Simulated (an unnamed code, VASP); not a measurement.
One calculation of Al3BAs4, two programs

Contents of POSCAR:

```
Al3BAs4
1.0
    3.8561702425      0.0000000000      0.0000000000
    0.0000000000      3.8733027046      5.5077693993
    0.0000000000     -3.8733027046      5.5077693993
B Al As
1 3 4
Direct
    0.0000000000     -0.0024363076     -0.0024363076
    0.5000000000     -0.0009656825      0.5019775188
    0.5000000000      0.5019775188     -0.0009656825
    0.0000000000      0.4982061878      0.4982061878
    0.5000000000      0.1083713777      0.1083713777
    0.0000000000      0.1132114755      0.6577118710
    0.0000000000      0.6577118710      0.1132114755
    0.5000000000      0.6239235593      0.6239235593
```

INCAR.step1

```
SYSTEM = Al3BAs4
ALGO = Normal
EDIFF = 1E-5
ENCUT = 420
GGA = PE
GGA_COMPAT = .FALSE.
ISIF = 2
ISMEAR = 0
LASPH = .TRUE.
LCHARG = .FALSE.
LREAL = .FALSE.
LWAVE = .TRUE.
NBANDS = 26
NELM = 120
PREC = Accurate
SIGMA = 0.01
```

The input INCAR.step2:

```
SYSTEM = Al3BAs4
AEXX = 0.25
ALGO = Normal
EDIFF = 1E-6
ENCUT = 420
GGA = PE
GGA_COMPAT = .FALSE.
ISIF = 2
ISMEAR = 0
ISTART = 1
LASPH = .TRUE.
LCHARG = .FALSE.
LHFCALC = .TRUE.
LREAL = .FALSE.
LWAVE = .FALSE.
NBANDS = 26
NELM = 120
PREC = Accurate
PRECFOCK = Normal
SIGMA = 0.01
```

File KPOINTS:

```
k-points
0
G
  4 2 2
  0 0 0
```

Input for the unnamed code:

```yaml
crystal:
  lattice:
    - [3.8561702425, 0.0, 0.0]
    - [0.0, 3.8733027046, 5.5077693993]
    - [0.0, -3.8733027046, 5.5077693993]
  atoms:
    - { symbol: B, position: [0.0, -0.0024363076, -0.0024363076] }
    - { symbol: Al, position: [0.5, -0.0009656825, 0.5019775188] }
    - { symbol: Al, position: [0.5, 0.5019775188, -0.0009656825] }
    - { symbol: Al, position: [0.0, 0.4982061878, 0.4982061878] }
    - { symbol: As, position: [0.5, 0.1083713777, 0.1083713777] }
    - { symbol: As, position: [0.0, 0.1132114755, 0.657711871] }
    - { symbol: As, position: [0.0, 0.657711871, 0.1132114755] }
    - { symbol: As, position: [0.5, 0.6239235593, 0.6239235593] }
kpoints:
  mp_grid: { grid: [4, 2, 2] }
  band_path:
    path:
      - [0.0, 0.0, 0.0]
      - [0.0, 0.5, 0.5]
      - [0.0, 0.6263621657, 0.3736378343]
      - [0.0, 0.3736378343, -0.3736378343]
      - [0.5, 0.0, 0.0]
      - [0.5, 0.3736378343, -0.3736378343]
      - [0.5, 0.6263621657, 0.3736378343]
      - [0.5, 0.5, 0.5]
      - [0.0, 0.5, 0.0]
    npoints: 1
hamiltonian:
  xc: pbe0
scf:
  occupations: { method: fixed }
  n_extra_bands: 6
output:
  forces: true
  stress: true
  eigenvalues: true
  write_density: true
  write_potential: true
  elf: true
  volumetric_format: npy
```

Alike in both runs: task single point; functional PBE0; k mesh 4 × 2 × 2; no spin polarisation.

|  | VASP | unnamed code |
| --- | --- | --- |
| version | VASP 6.6.1 | unnamed code |
| potentials or method | VASP PAW PBE potentials, release 64 (B, Al, As) | plane waves, PAW |
| plane-wave cutoff (eV) | 420 | 420 |
| occupations | gaussian, width 0.01 eV | fixed |
| valence electrons in the cell | 32 | 72 |

```tsv
	VASP	unnamed code	unnamed code less VASP
gap on the k mesh at the Fermi level (eV)	1.92	1.88	-0.046
rms of the force components (eV/Å)	0.039	0.044	+0.0053
```

Atom by atom the forces differ by 0.006 eV/Å (rms over components). VASP's potentials hold 32 valence electrons a cell and the unnamed code's 72, so a difference there can come from the potentials and not from the codes. The unnamed code's warnings: stress exchange threshold loose, stress scf threshold loose.

The k mesh is coarse, so the values compare programs but aren't converged.

Cost of the runs:

|  | unnamed code | VASP |
| --- | --- | --- |
| wall time | 61 s | not given |
| run on | 4 threads | 1 core |
| processor | Arm Neoverse V2 | virtual AMD Turin |
| launch command | `dft run input.yaml --threads 4 --pin off --max-ram 6451MiB --backend cpu --events-out ev --progress --plain --runs-dir out` | `mpirun -np 1 vasp_std > vasp.out` |

Each time is that of a single run on a shared host, so it is rough. A time includes anything else that the run computed. The unnamed code was a development build. These times show the scale of the cost.
